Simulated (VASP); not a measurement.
# Pd (Fd-3m) in VASP: further runs

The runs below take Pd through single point, with PBE.

Everything below comes from runs of VASP 6.6.1. Logs are shortened: lines on timing, memory, paths and dates and some standing lists are left out, and cuts for length are marked.

### Step 1. The cell of the first run

The structure is cubic, space group Fd-3m (No. 227). Conventional cell: a = 5.808 Å, b = 5.808 Å, c = 5.808 Å, α = 90.00°, β = 90.00°, γ = 90.00°. Pd (site symmetry -43m) has 4 Pd at 2.52 Å within 3.3 Å.

This isn't the form of Pd at room conditions, which is fcc.

### Step 2. Single point, PBE, collinear spin

Input file INCAR:

```
PREC = Accurate
ENCUT = 520
EDIFF = 1E-7
ISMEAR = -1
SIGMA = 0.05
LREAL = False
LASPH = True
NELM = 150
ALGO = Normal
ISIF = 2
LWAVE = False
LCHARG = False
ISPIN = 2
MAGMOM = 0.5 0.5
LORBIT = 11
LMAXMIX = 4
GGA = PE
NBANDS = 21
```

Input file KPOINTS:

```
regular mesh
0
Gamma
  10 10 10
```

Input file POSCAR:

```
Pd
1.0
    0.0000000000      2.9042439314      2.9042439314
    2.9042439314      0.0000000000      2.9042439314
    2.9042439314      2.9042439314      0.0000000000
Pd
2
Direct
    0.1250000000      0.1250000000      0.1250000000
    0.8750000000      0.8750000000      0.8750000000
```

Potentials or basis: VASP PAW PBE potentials, release 64 (Pd).

Started as:

```
$ cat potpaw_PBE.64/Pd/POTCAR > POTCAR
$ mpirun -np 1 vasp_std > vasp.out
```

OUTCAR:

```text
PREC = Accurate
   ENCUT = 520
   EDIFF = 1E-7
   ISMEAR = -1
   LREAL = False
   LASPH = True
   NELM = 150
   ISIF = 2
   ISPIN = 2
   LORBIT = 11
   GGA = PE

 ion  position               nearest neighbor table
   1  0.125  0.125  0.125-   2 2.52   2 2.52   2 2.52   2 2.52
   2  0.875  0.875  0.875-   1 2.52   1 2.52   1 2.52   1 2.52

  LATTYP: Found a face centered cubic cell.
 ALAT       =     5.8084878628

  Lattice vectors:

 A1 = (   0.0000000000,   2.9042439314,   2.9042439314)
 A2 = (   2.9042439314,   0.0000000000,   2.9042439314)
 A3 = (   2.9042439314,   2.9042439314,   0.0000000000)

Analysis of symmetry for initial positions (statically):
=====================================================================
 Subroutine PRICEL returns:
 Original cell was already a primitive cell.

 Routine SETGRP: Setting up the symmetry group for a
 face centered cubic supercell.

 Subroutine GETGRP returns: Found 48 space group operations
 (whereof 12 operations were pure point group operations)
 out of a pool of 48 trial point group operations.

The static configuration has the point symmetry D_3d.
 The point group associated with its full space group is O_h .

Analysis of symmetry for dynamics (positions and initial velocities):
=====================================================================
 Subroutine PRICEL returns:
 Original cell was already a primitive cell.

 Routine SETGRP: Setting up the symmetry group for a
 face centered cubic supercell.

 Subroutine GETGRP returns: Found 48 space group operations
 (whereof 12 operations were pure point group operations)
 out of a pool of 48 trial point group operations.

The dynamic configuration has the point symmetry D_3d.
 The point group associated with its full space group is O_h .

Analysis of structural, dynamic, and magnetic symmetry:
=====================================================================
 Subroutine PRICEL returns:
 Original cell was already a primitive cell.

 Routine SETGRP: Setting up the symmetry group for a
 face centered cubic supercell.

 Subroutine GETGRP returns: Found 48 space group operations
 (whereof 12 operations were pure point group operations)
 out of a pool of 48 trial point group operations.

The overall configuration has the point symmetry D_3d.
 The point group associated with its full space group is O_h .

 Subroutine INISYM returns: Found 48 space group operations
 (whereof 12 operations are pure point group operations),
 and found     1 'primitive' translations

----------------------------------------------------------------------------------------

                                     Primitive cell

  volume of cell :      48.9925

  direct lattice vectors                    reciprocal lattice vectors
     0.000000000  2.904243931  2.904243931    -0.172161847  0.172161847  0.172161847
     2.904243931  0.000000000  2.904243931     0.172161847 -0.172161847  0.172161847
     2.904243931  2.904243931  0.000000000     0.172161847  0.172161847 -0.172161847

  length of vectors
     4.107221156  4.107221156  4.107221156     0.298193067  0.298193067  0.298193067

  position of ions in fractional coordinates (direct lattice)
     0.125000000  0.125000000  0.125000000
     0.875000000  0.875000000  0.875000000

  ion indices of the primitive-cell ions
   primitive index   ion index
                 1           1
                 2           2

----------------------------------------------------------------------------------------

 KPOINTS: regular mesh

Automatic generation of k-mesh.
 Grid dimensions read from file:
 generate k-points for:   10   10   10

 Generating k-lattice:

  Cartesian coordinates                     Fractional coordinates (reciprocal lattice)
    -0.017216185  0.017216185  0.017216185     0.100000000  0.000000000  0.000000000
     0.017216185 -0.017216185  0.017216185     0.000000000  0.100000000  0.000000000
     0.017216185  0.017216185 -0.017216185     0.000000000  0.000000000  0.100000000

  Length of vectors
     0.029819307  0.029819307  0.029819307

  Shift w.r.t. Gamma in fractional coordinates (k-lattice)
     0.000000000  0.000000000  0.000000000

 Subroutine IBZKPT returns following result:
 ===========================================

 Found     47 irreducible k-points:

 Following reciprocal coordinates:
            Coordinates               Weight
  0.000000  0.000000  0.000000      1.000000
  0.100000  0.000000  0.000000      8.000000
  0.200000  0.000000  0.000000      8.000000
  0.300000  0.000000  0.000000      8.000000
  0.400000  0.000000  0.000000      8.000000
  0.500000  0.000000  0.000000      4.000000
[... 16 lines left out ...]
  0.300000  0.300000  0.000000      6.000000
  0.400000  0.300000  0.000000     24.000000
 [... further k-points ...]
   k-points           NKPTS =     47   k-points in BZ     NKDIM =     47   number of bands    NBANDS=     21
   number of dos      NEDOS =    301   number of ions     NIONS =      2
   total plane-waves  NPLWV =  32768
   dimension x,y,z NGX =    32 NGY =   32 NGZ =   32
   dimension x,y,z NGXF=    64 NGYF=   64 NGZF=   64
   ions per type =               2
   NGX,Y,Z   is equivalent  to a cutoff of  12.95, 12.95, 12.95 a.u.
   NGXF,Y,Z  is equivalent  to a cutoff of  25.90, 25.90, 25.90 a.u.
 SYSTEM =  unknown system
   PREC   = accura    normal or accurate (medium, high low for compatibility)
   ISTART =      0    job   : 0-new  1-cont  2-samecut
   ICHARG =      2    charge: 1-file 2-atom 10-const
   ISPIN  =      2    spin polarized calculation?
   LNONCOLLINEAR =      F non collinear calculations
   LSORBIT =      F    spin-orbit coupling
   LASPH  =      T    aspherical Exc in radial PAW
   ENCUT  =  520.0 eV  38.22 Ry    6.18 a.u.   7.64  7.64  7.64*2*pi/ulx,y,z
   NELM   =    150;   NELMIN=  2; NELMDL= -5     # of ELM steps
   EDIFF  = 0.1E-06   stopping-criterion for ELM
   LREAL  =      F    real-space projection
   EDIFFG = 0.1E-05   stopping-criterion for IOM
   NSW    =      0    number of steps for IOM
   IBRION =     -1    ionic relax: 0-MD 1-quasi-New 2-CG
   NFREE  =      0    steps in history (QN), initial steepest desc. (CG)
   ISIF   =      2    stress and relaxation
   ISYM   =      2    0-nonsym 1-usesym 2-fastsym
   POTIM  = 0.5000    time-step for ionic-motion
   TEBEG  =    0.0;   TEEND  =   0.0 temperature during run
   PSTRESS=    0.0 pullay stress
   NELECT =      20.0000    total number of electrons
   NUPDOWN=      -1.0000    fix difference up-down
   EMIN   =  10.00;   EMAX   =-10.00  energy-range for DOS
   EFERMI =   0.00;   METHOD = LEGACY
   ISMEAR =    -1;   SIGMA  =   0.05  broadening in eV -4-tet -1-fermi 0-gaus
   EFERMI_NEDOS =   21; number of points for ismear=-14 and -15
   IALGO  =     38    algorithm
   IMIX   =      4    mixing-type and parameters
     AMIX     =   0.40;   BMIX     =  1.00
     AMIX_MAG =   1.60;   BMIX_MAG =  1.00
  volume/ion in A,a.u.               =      24.50       165.31
  Fermi-wavevector in a.u.,A,eV,Ry     =   1.214437  2.294954 20.066659  1.474858
  Thomas-Fermi vector in A             =   2.349857
   LORBIT       =     11    0 simple, 1 ext, 2 COOP (PROOUT), +10 PAW based schemes
   GGA     = PE    functional components
   LHFCALC =     F    Hartree Fock is set to
   AEXX    =    0.0000 exact exchange contribution
   IVDW    =     0    specifies the selected vdW correction
   LEPSILON=     F    determine dielectric tensor
   LRPA    =     F    only Hartree local field effects (RPA)
 spin polarized calculation
  energy-cutoff  :      520.00
  volume of cell :       48.99
 maximum number of plane-waves:      1363
   NGX = 15   NGY = 15   NGZ = 15

 number of electron      20.0000002 magnetization       0.9249253

 Free energy of the ion-electron system (eV)
  ---------------------------------------------------
  ext. energy  EPLUGINS =         0.00000000
  ---------------------------------------------------
  free energy    TOTEN  =        -8.20678726 eV

  energy without entropy =       -8.17044706  energy(sigma->0) =       -8.18861716

 E-fermi :   3.9503     XC(G=0):  -9.9157

 val. band max:        3.9438619337   @ k =  -0.3000   0.3000   0.1000
 cond. band min:       3.9504328643   @ k =  -0.4000   0.3000   0.1000
 fundamental gap:      0.0065709306
 Fermi energy:         3.9502529930

 spin component 1

 k-point     1 :       0.0000    0.0000    0.0000
  band No.  band energies     occupation
      1      -0.5777      1.00000
      2       0.4893      1.00000
      3       0.4893      1.00000
      4       0.5935      1.00000
      5       0.5935      1.00000
      6       0.5935      1.00000
[... 13 lines left out ...]
     20      17.9565      0.00000
     21      17.9565      0.00000

 k-point     2 :       0.1000    0.0000    0.0000
  band No.  band energies     occupation
      1      -0.4368      1.00000
      2       0.3875      1.00000
      3       0.3875      1.00000
      4       0.5967      1.00000
      5       0.7315      1.00000
      6       0.7315      1.00000
[... 13 lines left out ...]
     20      17.7618      0.00000
     21      17.8223      0.00000

 k-point     3 :       0.2000    0.0000    0.0000
  band No.  band energies     occupation
      1      -0.0613      1.00000
      2       0.3180      1.00000
      3       0.3180      1.00000
      4       0.6252      1.00000
      5       0.8751      1.00000
      6       0.8751      1.00000
[... 13 lines left out ...]
     20      18.1270      0.00000
     21      18.3577      0.00000
[... 457 lines left out ...]
 k-point    23 :       0.3000    0.3000    0.0000
  band No.  band energies     occupation
      1      -0.0091      1.00000
      2       0.5380      1.00000
      3       0.5380      1.00000
      4       0.9272      1.00000
      5       1.0886      1.00000
      6       1.1606      1.00000
[... 13 lines left out ...]
     20      22.0563      0.00000
     21      22.2461      0.00000

 k-point    24 :       0.4000    0.3000    0.0000
  band No.  band energies     occupation
      1       0.0025      1.00000
      2       0.4600      1.00000
      3       0.5112      1.00000
      4       0.9435      1.00000
      5       1.2571      1.00000
      6       1.4332      1.00000
[... 13 lines left out ...]
     20      22.5880      0.00000
     21      23.6929      0.00000

 [... further k-points ...]

 spin component 2

 k-point     1 :       0.0000    0.0000    0.0000
  band No.  band energies     occupation
      1      -0.5293      1.00000
      2       0.7594      1.00000
      3       0.7594      1.00000
      4       0.8932      1.00000
      5       0.8932      1.00000
      6       0.8932      1.00000
[... 13 lines left out ...]
     20      17.9962      0.00000
     21      17.9962      0.00000

 k-point     2 :       0.1000    0.0000    0.0000
  band No.  band energies     occupation
      1      -0.3874      1.00000
      2       0.6670      1.00000
      3       0.6670      1.00000
      4       0.8966      1.00000
      5       1.0231      1.00000
      6       1.0231      1.00000
[... 13 lines left out ...]
     20      17.7952      0.00000
     21      17.9146      0.00000

 k-point     3 :       0.2000    0.0000    0.0000
  band No.  band energies     occupation
      1      -0.0001      1.00000
      2       0.6009      1.00000
      3       0.6009      1.00000
      4       0.9209      1.00000
      5       1.1666      1.00000
      6       1.1666      1.00000
[... 13 lines left out ...]
     20      18.1754      0.00000
     21      18.4594      0.00000
[... 457 lines left out ...]
 k-point    23 :       0.3000    0.3000    0.0000
  band No.  band energies     occupation
      1       0.2604      1.00000
      2       0.8494      1.00000
      3       0.8494      1.00000
      4       1.0220      1.00000
      5       1.3706      1.00000
      6       1.4253      1.00000
[... 13 lines left out ...]
     20      22.1451      0.00000
     21      22.3054      0.00000

 k-point    24 :       0.4000    0.3000    0.0000
  band No.  band energies     occupation
      1       0.2737      1.00000
      2       0.7591      1.00000
      3       0.8237      1.00000
      4       1.2146      1.00000
      5       1.5422      1.00000
      6       1.5649      1.00000
[... 13 lines left out ...]
     20      22.6363      0.00000
     21      23.7645      0.00000

 [... further k-points ...]

------------------------ aborting loop because EDIFF is reached ----------------------------------------

  FORCE on cell =-STRESS in cart. coord.  units (eV):
  Direction    XX          YY          ZZ          XY          YZ          ZX
  --------------------------------------------------------------------------------------
  -------------------------------------------------------------------------------------
  Total       -0.0830273     -0.0830273     -0.0830273      0.0000000     -0.0000000      0.0000000
  in kB       -2.7152026     -2.7152026     -2.7152026      0.0000000     -0.0000000      0.0000000
  external PRESSURE =      -2.7152026 kB  Pullay stress =       0.0000000 kB

 VOLUME and BASIS-vectors are now :
 -----------------------------------------------------------------------------
  energy-cutoff  :      520.00
  volume of cell :       48.99
      direct lattice vectors                 reciprocal lattice vectors
     0.000000000  2.904243931  2.904243931    -0.172161847  0.172161847  0.172161847
     2.904243931  0.000000000  2.904243931     0.172161847 -0.172161847  0.172161847
     2.904243931  2.904243931  0.000000000     0.172161847  0.172161847 -0.172161847

 POSITION                                       TOTAL-FORCE (eV/Angst)
 -----------------------------------------------------------------------------------
      0.72606      0.72606      0.72606        -0.000000     -0.000000     -0.000000
      5.08243      5.08243      5.08243         0.000000      0.000000      0.000000
 -----------------------------------------------------------------------------------
    total drift:                                0.000000      0.000000     -0.000000

  FREE ENERGIE OF THE ION-ELECTRON SYSTEM (eV)
  ---------------------------------------------------
  free  energy   TOTEN  =        -8.2067872589 eV

  energy  without entropy=       -8.1704470572  energy(sigma->0) =       -8.18861716

 total charge

# of ion       s       p       d       tot
------------------------------------------
    1        0.490   0.289   8.513   9.292
    2        0.490   0.289   8.513   9.292
--------------------------------------------------
tot          0.979   0.579  17.026  18.585

 magnetization (x)

# of ion       s       p       d       tot
------------------------------------------
    1       -0.006  -0.002   0.462   0.454
    2       -0.006  -0.002   0.462   0.454
--------------------------------------------------
tot         -0.012  -0.004   0.924   0.909
```

Wall time 40 s (1 thread of Intel Xeon 8481C, shared host); peak memory 0.24 GiB.

What came out:

| Quantity | Value |
| --- | --- |
| Free energy | -8.2068 eV |
| Pressure | -0.3 GPa |
| Net moment | 0.92 μB per cell |
| Site moments | Pd +0.45 μB |
| Valence electrons inside the program's atomic spheres | Pd 9.29 |

### Step 3. Single point, PBE, collinear spin (21.56 Å³/atom)

This run uses another cell than the first one, of 21.56 Å³/atom.

Input file INCAR:

```
SYSTEM = Pd
PREC = Accurate
ENCUT = 520
EDIFF = 1E-7
ISMEAR = -1
SIGMA = 0.05
LREAL = .False.
LASPH = .True.
NELM = 150
ALGO = Normal
ISIF = 2
LWAVE = .False.
LCHARG = .False.
ISPIN = 2
MAGMOM = 0.458 0.458
LORBIT = 11
LMAXMIX = 4
GGA = PE
NBANDS = 21
```

Input file KPOINTS:

```
regular mesh
0
Gamma
  15 15 15
  0 0 0
```

Input file POSCAR:

```
Pd
1.0
    0.0000000000      2.7830904085      2.7830904085
    2.7830904085      0.0000000000      2.7830904085
    2.7830904085      2.7830904085      0.0000000000
Pd
2
Direct
    0.1250000000      0.1250000000      0.1250000000
    0.8750000000      0.8750000000      0.8750000000
```

Potentials or basis: VASP PAW PBE potentials, release 64 (Pd).

Started as:

```
$ cat potpaw_PBE.64/Pd/POTCAR > POTCAR
$ mpirun -np 1 vasp_std > vasp.out
```

It took 2 min on 1 thread of Intel Xeon 8481C, shared host; peak memory 0.29 GiB.

It converged, with:

| Property | Result |
| --- | --- |
| Free energy | -8.0260 eV |
| Pressure | 11.4 GPa |
| Net moment | 0.98 μB per cell |
| Site moments | Pd +0.47 μB |
| Valence electrons inside the program's atomic spheres | Pd 9.48 |

Levels at points of the mesh, in eV from the Fermi level:
Spin up:
```
           k point  band 8  band 9  band 10  band 11  band 12  band 13  band 14  band 15
(0.00, 0.00, 0.00)   -1.79   -1.79    -0.39    -0.39    12.47    12.47    12.47    12.72
```
Spin down:
```csv
k point,band 8,band 9,band 10,band 11,band 12,band 13
"(0.00, 0.00, 0.00)",-1.44,-1.44,-0.02,-0.02,12.56,12.56
```

Caveat: the cell stands under pressure.
